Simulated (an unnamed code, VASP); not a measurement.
AlH2: VASP beside the unnamed code

```
Al H
1.0
     4.32838    0.00000    0.00000
     0.00000    8.86928    0.00000
     0.00000    0.00000    9.11464
Al H
8 16
Direct
  0.29217 0.10816 0.12284
  0.79217 0.39184 0.62284
  0.29217 0.89184 0.87716
  0.20783 0.60816 0.62284
  0.20783 0.39184 0.37716
  0.70783 0.10816 0.87716
  0.70783 0.89184 0.12284
  0.79217 0.60816 0.37716
  0.50000 0.35698 0.50000
  0.50000 0.23290 0.00000
  0.00000 0.14302 0.00000
  0.00000 0.26710 0.50000
  0.50000 0.50000 0.28155
  0.50000 0.76710 0.00000
  0.00000 0.00000 0.21845
  0.00000 0.73290 0.50000
  0.00000 0.85698 0.00000
  0.50000 0.50000 0.71845
  0.25000 0.25000 0.25000
  0.50000 0.64302 0.50000
  0.25000 0.75000 0.75000
  0.00000 0.00000 0.78155
  0.75000 0.75000 0.25000
  0.75000 0.25000 0.75000
```

Alike in both runs: functional PBE; k mesh 10 × 4 × 4; occupations gaussian, width 0.1 eV; no spin polarisation.

The unnamed code relaxed the structure, and its values are those at the end. VASP's run is a single point on that final structure, the one shown.

|  | VASP | unnamed code |
| --- | --- | --- |
| version | VASP 6.6.1 | unnamed code |
| potentials or method | VASP PAW PBE potentials, release 64 (Al, H) | scalar-relativistic, plane waves, PAW |
| plane-wave cutoff (eV) | 520 | 420 |
| valence electrons in the cell | 40 | 40 |

VASP gave:

```
gap on the k mesh at the Fermi level (eV) : none
pressure (GPa)                            : -0.1
```

Estimate the unnamed code's values.

gap on the k mesh at the Fermi level (eV): none; pressure (GPa): 0.0.

A gap of «none» marks a metal or a gap that the smearing closes.

Cost of the runs:

- unnamed code: 152 s of wall time on 1 thread of an Arm Neoverse V1, started by `dft run input.yaml --threads 1 --pin off --max-ram 2560MiB --backend cpu --events-out ev --progress --plain --runs-dir out`.

Each run was timed once on a host shared with other jobs, which can slow it. The unnamed code's time covers its whole relaxation, of 3 steps. The unnamed code was a development build. These times show the scale of the cost.
